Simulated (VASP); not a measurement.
# Al2O3 (R3m) in VASP: relaxation of shape and atoms at fixed volume with LDA

Aim: the relaxation of shape and atoms at fixed volume of Al2O3 with LDA.

Program: VASP 6.6.1. These are calculated values, not measurements. Logs are shortened: lines on timing, memory, paths and dates and some standing lists are left out, and cuts for length are marked.

## 1. The cell of the first run

The structure is trigonal, space group R3m (No. 160). Conventional cell: a = 2.930 Å, b = 2.930 Å, c = 16.768 Å, α = 90.00°, β = 90.00°, γ = 120.00°. Within 2.5 Å of Al (site symmetry 3m) lie 6 O at 1.91 to 1.93 Å. Al (site symmetry 3m) has 5 O at 1.69 to 1.89 Å within 2.2 Å. Within 2.2 Å of O (site symmetry 3m) lie 3 Al at 1.69 Å. Within 2.6 Å of O (site symmetry 3m) lie 4 Al at 1.86 to 1.93 Å and 6 O at 2.49 to 2.54 Å. Within 2.6 Å of O (site symmetry 3m) lie 4 Al at 1.89 to 1.91 Å and 6 O at 2.49 to 2.52 Å.

## 2. Relaxation of shape and atoms at fixed volume, LDA (8.31 Å³/atom)

INCAR

```
ALGO     = Normal         # electronic algorithm
EDIFF    = 1E-7           # SCF threshold, eV
EDIFFG   = -0.01          # ionic threshold
ENCUT    = 600            # plane-wave cutoff, eV
GGA_COMPAT= False        
IBRION   = 2              # ionic algorithm
ISIF     = 4              # what is computed and relaxed
ISMEAR   = 0              # smearing method
LASPH    = True           # aspherical terms in the spheres
LCHARG   = False          # write CHGCAR
LREAL    = False          # projectors in reciprocal space
LWAVE    = False          # write WAVECAR
NELM     = 120            # most SCF steps
NELMIN   = 4            
NSW      = 50             # ionic steps
PREC     = Accurate       # precision mode
SIGMA    = 0.02           # smearing width, eV
```

KPOINTS

```
k-points
0
Gamma
  12 12 12
```

POSCAR

```
Al2O3
1.0
    1.4651754303      0.8459194291      5.5892475051
   -1.4651754303      0.8459194291      5.5892475051
    0.0000000000     -1.6918388582      5.5892475051
Al O
2 3
Direct
    0.8070481564      0.8070481564      0.8070481564
    0.3066057878      0.3066057878      0.3066057878
    0.9718256411      0.9718256411      0.9718256411
    0.4178208285      0.4178208285      0.4178208285
    0.1936985663      0.1936985663      0.1936985663
```

Potentials or basis: VASP PAW LDA potentials, release 64 (Al, O).

Run with:

```bash
$ cat potpaw_LDA.64/Al/POTCAR potpaw_LDA.64/O/POTCAR > POTCAR
$ mpirun -np 1 vasp_std > vasp.out
```

OUTCAR:

```text
EDIFF = 1E-7
   EDIFFG = -0.01
   ENCUT = 600
   IBRION = 2
   ISIF = 4
   ISMEAR = 0
   LASPH = True
   LREAL = False
   NELM = 120
   NELMIN = 4
   NSW = 50
   PREC = Accurate

 ion  position               nearest neighbor table
   1  0.807  0.807  0.807-   5 1.91   5 1.91   5 1.91   4 1.93   4 1.93   4 1.93   2 3.26   2 3.26
                             2 3.26   2 3.27   2 3.27   2 3.27
   2  0.307  0.307  0.307-   3 1.69   3 1.69   3 1.69   4 1.86   5 1.89   1 3.26   1 3.26   1 3.26
                             1 3.27   1 3.27   1 3.27
   3  0.972  0.972  0.972-   2 1.69   2 1.69   2 1.69
   4  0.418  0.418  0.418-   2 1.86   1 1.93   1 1.93   1 1.93
   5  0.194  0.194  0.194-   2 1.89   1 1.91   1 1.91   1 1.91

  LATTYP: Found a trigonal (rhomboedric) cell.
 ALAT       =     5.8396923203
 COS(alpha) =     0.8740989597

  Lattice vectors:

 A1 = (   1.4651754303,   0.8459194291,   5.5892475051)
 A2 = (  -1.4651754303,   0.8459194291,   5.5892475051)
 A3 = (   0.0000000000,  -1.6918388582,   5.5892475051)

Analysis of symmetry for initial positions (statically):
=====================================================================
 Subroutine PRICEL returns:
 Original cell was already a primitive cell.

 Routine SETGRP: Setting up the symmetry group for a
 trigonal (rhombohedral) supercell.

 Subroutine GETGRP returns: Found  6 space group operations
 (whereof  6 operations were pure point group operations)
 out of a pool of 12 trial point group operations.

The static configuration has the point symmetry C_3v.

Analysis of symmetry for dynamics (positions and initial velocities):
=====================================================================
 Subroutine PRICEL returns:
 Original cell was already a primitive cell.

 Routine SETGRP: Setting up the symmetry group for a
 trigonal (rhombohedral) supercell.

 Subroutine GETGRP returns: Found  6 space group operations
 (whereof  6 operations were pure point group operations)
 out of a pool of 12 trial point group operations.

The dynamic configuration has the point symmetry C_3v.

 Subroutine INISYM returns: Found  6 space group operations
 (whereof  6 operations are pure point group operations),
 and found     1 'primitive' translations

----------------------------------------------------------------------------------------

                                     Primitive cell
[... 107 lines left out ...]
   PSTRESS=    0.0 pullay stress
   NELECT =      24.0000    total number of electrons
   NUPDOWN=      -1.0000    fix difference up-down
   EMIN   =  10.00;   EMAX   =-10.00  energy-range for DOS
   EFERMI =   0.00;   METHOD = LEGACY
   ISMEAR =     0;   SIGMA  =   0.02  broadening in eV -4-tet -1-fermi 0-gaus
   EFERMI_NEDOS =   21; number of points for ismear=-14 and -15
   IALGO  =     38    algorithm
   IMIX   =      4    mixing-type and parameters
     AMIX     =   0.40;   BMIX     =  1.00
     AMIX_MAG =   1.60;   BMIX_MAG =  1.00
  volume/ion in A,a.u.               =       8.31        56.10
  Fermi-wavevector in a.u.,A,eV,Ry     =   1.363235  2.576141 25.285211  1.858411
  Thomas-Fermi vector in A             =   2.489656
   LORBIT       =      0    0 simple, 1 ext, 2 COOP (PROOUT), +10 PAW based schemes
   GGA     = CA    functional components
   LHFCALC =     F    Hartree Fock is set to
   AEXX    =    0.0000 exact exchange contribution
   IVDW    =     0    specifies the selected vdW correction
   LEPSILON=     F    determine dielectric tensor
   LRPA    =     F    only Hartree local field effects (RPA)
 conjugate gradient relaxation of ions
 non-spin polarized calculation
 Gauss-broadening in eV      SIGMA  =   0.02
  energy-cutoff  :      600.00
  volume of cell :       41.56
 maximum number of plane-waves:      1405
   NGX = 23   NGY = 23   NGZ = 23

--------------------------------------- Ionic step        1  -------------------------------------------

 number of electron      24.0000001 magnetization

 Free energy of the ion-electron system (eV)
  ---------------------------------------------------
  ext. energy  EPLUGINS =         0.00000000
  ---------------------------------------------------
  free energy    TOTEN  =       -40.82341902 eV

  energy without entropy =      -40.82341902  energy(sigma->0) =      -40.82341902

------------------------ aborting loop because EDIFF is reached ----------------------------------------

  FORCE on cell =-STRESS in cart. coord.  units (eV):
  Direction    XX          YY          ZZ          XY          YZ          ZX
  --------------------------------------------------------------------------------------
  -------------------------------------------------------------------------------------
  Total        4.7316539      4.7316539      4.1913901      0.0000000      0.0000000      0.0000000
  in kB      182.3897088    182.3897088    161.5643148      0.0000000      0.0000000      0.0000000
  external PRESSURE =     175.4479108 kB  Pullay stress =       0.0000000 kB
[... 143 lines left out ...]
--------------------------------------- Ionic step        5  -------------------------------------------

 number of electron      24.0000001 magnetization

 Free energy of the ion-electron system (eV)
  ---------------------------------------------------
  ext. energy  EPLUGINS =         0.00000000
  ---------------------------------------------------
  free energy    TOTEN  =       -40.82431792 eV

  energy without entropy =      -40.82431792  energy(sigma->0) =      -40.82431792

 E-fermi :   7.1461     XC(G=0): -12.2269

 val. band max:        6.9967779230   @ k =   0.0000   0.0000   0.0000
 cond. band min:      11.8895557413   @ k =   0.0000   0.0000   0.0000
 fundamental gap:      4.8927778182
 Fermi energy:         7.1460819006

 k-point     1 :       0.0000    0.0000    0.0000
  band No.  band energies     occupation
      1     -13.2105      2.00000
      2     -11.1963      2.00000
      3     -10.0531      2.00000
      4       1.5816      2.00000
      5       2.2213      2.00000
      6       2.9364      2.00000
[... 433 lines left out ...]
      3      -9.8677      2.00000
      4      -0.6291      2.00000
      5       0.6148      2.00000
      6       1.3304      2.00000
[... 8 lines left out ...]
     15      17.8468      0.00000
     16      18.5113      0.00000

 [... further k-points ...]

------------------------ aborting loop because EDIFF is reached ----------------------------------------

  FORCE on cell =-STRESS in cart. coord.  units (eV):
  Direction    XX          YY          ZZ          XY          YZ          ZX
  --------------------------------------------------------------------------------------
  -------------------------------------------------------------------------------------
  Total        4.5119385      4.5119385      4.5126508      0.0000000      0.0000000      0.0000000
  in kB      173.9204025    173.9204025    173.9478592      0.0000000      0.0000000      0.0000000
  external PRESSURE =     173.9295547 kB  Pullay stress =       0.0000000 kB
[... 20 lines left out ...]
  FREE ENERGIE OF THE ION-ELECTRON SYSTEM (eV)
  ---------------------------------------------------
  free  energy   TOTEN  =       -40.8243179153 eV

  energy  without entropy=      -40.8243179153  energy(sigma->0) =      -40.82431792

 reached required accuracy - stopping structural energy minimisation
```

Run time: 25 min. Hardware: 1 thread of AMD EPYC 9755, shared host; peak memory 0.31 GiB.

Results:

```yaml
Free_energy: -40.8243 eV
Energy_gained_by_relaxing: 0.2 meV/atom
Ionic_steps: 5
Pressure_after_relaxing: 17.4 GPa
Largest_force_after_relaxing: 0.007 eV/Å
Band_gap_on_the_k_mesh: 4.89 eV
```

Forces on the atoms (eV/Å):
```
Al   0.000  0.000 -0.007
Al   0.000  0.000  0.000
O    0.000  0.000  0.001
O    0.000  0.000  0.004
O    0.000  0.000  0.001
```

The path:
```
step  energy change (eV)  largest force (eV/Å)  pressure (GPa)  volume (Å³)
   1              0.0000                0.0800           17.54        41.56
   2             -0.0007                0.0904           17.35        41.56
   3             -0.0008                0.0389           17.40        41.56
   4             -0.0009                0.0114           17.39        41.56
   5             -0.0009                0.0074           17.39        41.56
```

Final structure:
```
CELL_PARAMETERS angstrom
1.46740 0.84721 5.57229
-1.46740 0.84721 5.57229
0.00000 -1.69441 5.57229
ATOMIC_POSITIONS crystal
Al 0.80705 0.80705 0.80705
Al 0.30651 0.30651 0.30651
O 0.97184 0.97184 0.97184
O 0.41781 0.41781 0.41781
O 0.19379 0.19379 0.19379
```

Levels at points of the mesh, in eV from the valence-band top:
```
           k point  band 9  band 10  band 11  band 12  band 13  band 14  band 15  band 16
(0.00, 0.00, 0.00)   -2.26    -1.22    -1.22     0.00     4.89     7.88     8.34    12.76
(0.50, 0.00, 0.00)   -3.28    -2.67    -1.33    -0.93     7.01     8.22    10.10    12.00
(0.50, 0.50, 0.00)   -2.84    -2.64    -1.72    -1.30     6.73     8.37     9.57    12.37
(0.50, 0.50, 0.50)   -2.16    -1.79    -1.30    -1.30     6.21     7.11     7.81    12.66
```

A k mesh can miss the band edges.
